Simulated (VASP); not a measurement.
A run of VASP 6.6.1 is set up as follows.

Contents of INCAR:

```
SYSTEM = AlCo
  PREC = Accurate
  ENCUT = 600
  EDIFF = 1E-7
  ISMEAR = -1
  SIGMA = 0.05
  LREAL = .False.
  LASPH = .True.
  NELM = 120
  ALGO = Normal
  ISIF = 3
  LWAVE = .False.
  LCHARG = .False.
  IBRION = 2
  NSW = 100
  EDIFFG = -0.002
  GGA_COMPAT = .False.
  NELMIN = 4
```

File KPOINTS:

```
regular mesh
0
Gamma
  12 12 12
  0 0 0
```

File POSCAR:

```
AlCo
1.0
    2.8194032100      0.0000000000      0.0000000000
    0.0000000000      2.8194032100      0.0000000000
    0.0000000000      0.0000000000      2.8194032100
Al Co
1 1
Direct
    0.0000000000      0.0000000000      0.0000000000
    0.5000000000      0.5000000000      0.5000000000
```

Potentials or basis: VASP PAW LDA potentials, release 64 (Al, Co).

Run with:

```console
$ cat potpaw_LDA.64/Al/POTCAR potpaw_LDA.64/Co/POTCAR > POTCAR
$ mpirun -np 1 vasp_std > vasp.out
```

**Question.** What does it give for the band gap on the k mesh?

**Answer.** Zero (bands 6 and 7 overlap by 2.72 eV).

**Question.** Predict the relaxed cell.

**Answer.** a = 2.795 Å, b = 2.795 Å, c = 2.795 Å, α = 90.00°, β = 90.00°, γ = 90.00°.

Step by step:
```
step  energy change (eV)  largest force (eV/Å)  pressure (GPa)  volume (Å³)
   1              0.0000                0.0000           -5.08        22.41
   2              0.0005                0.0000            5.69        21.28
   3             -0.0093                0.0000           -0.03        21.84
```

Caveat: the run has no spin polarisation. Spin polarisation is off, so any magnetic state and its effect on volume and gap are missing.

The LDA cell relaxation behind this (2 atoms in its input) took 23 s of wall time on one MPI rank of Intel Xeon 8481C. The host was shared, so the time is rough.
